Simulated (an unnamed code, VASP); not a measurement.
TaBiO: VASP beside the unnamed code

```
Ta Bi O
1.0
     3.90767    0.00000    0.00000
     0.00000    3.90767    0.00000
     0.00000    0.00000    3.88872
Ta Bi O
1 1 1
Direct
  0.50000 0.50000 0.50000
  0.00000 0.00000 0.00000
  0.50000 0.50000 0.00000
```

Change from the starting cell: species swapped into the LiHPd type (P4/mmm, No. 123).

Alike in both runs: functional PBE; k mesh 4 × 4 × 3; occupations gaussian, width 0.15 eV; no spin polarisation.

The unnamed code relaxed the structure, and its values are those at the end. VASP's run is a single point on that final structure, the one shown.

|  | VASP | unnamed code |
| --- | --- | --- |
| version | VASP 6.6.1 | unnamed code |
| potentials or method | VASP PAW PBE potentials, release 64 (Ta_sv_GW, Bi_d, O) | scalar-relativistic, plane waves, PAW |
| plane-wave cutoff (eV) | 700 | 420 |
| valence electrons in the cell | 34 | 34 |

|  | VASP | unnamed code | unnamed code less VASP |
| --- | --- | --- | --- |
| gap on the k mesh at the Fermi level (eV) | none | none | - |
| pressure (GPa) | 0.1 | 0.1 | +0.04 |

A gap of «none» marks a metal or a gap that the smearing closes.

The k mesh is coarse, so the values compare programs but aren't converged. Neither program's run includes spin-orbit coupling.

How long it took:

- unnamed code: 13 s of wall time on 1 thread of an Arm Neoverse V2, started by `dft run input.yaml --threads 1 --pin off --max-ram 2560MiB --backend cpu --events-out ev --progress --plain --runs-dir out`.

Each run was timed once on a host shared with other jobs, which can slow it. The unnamed code's time covers its whole relaxation, of 11 steps. The unnamed code was a development build.
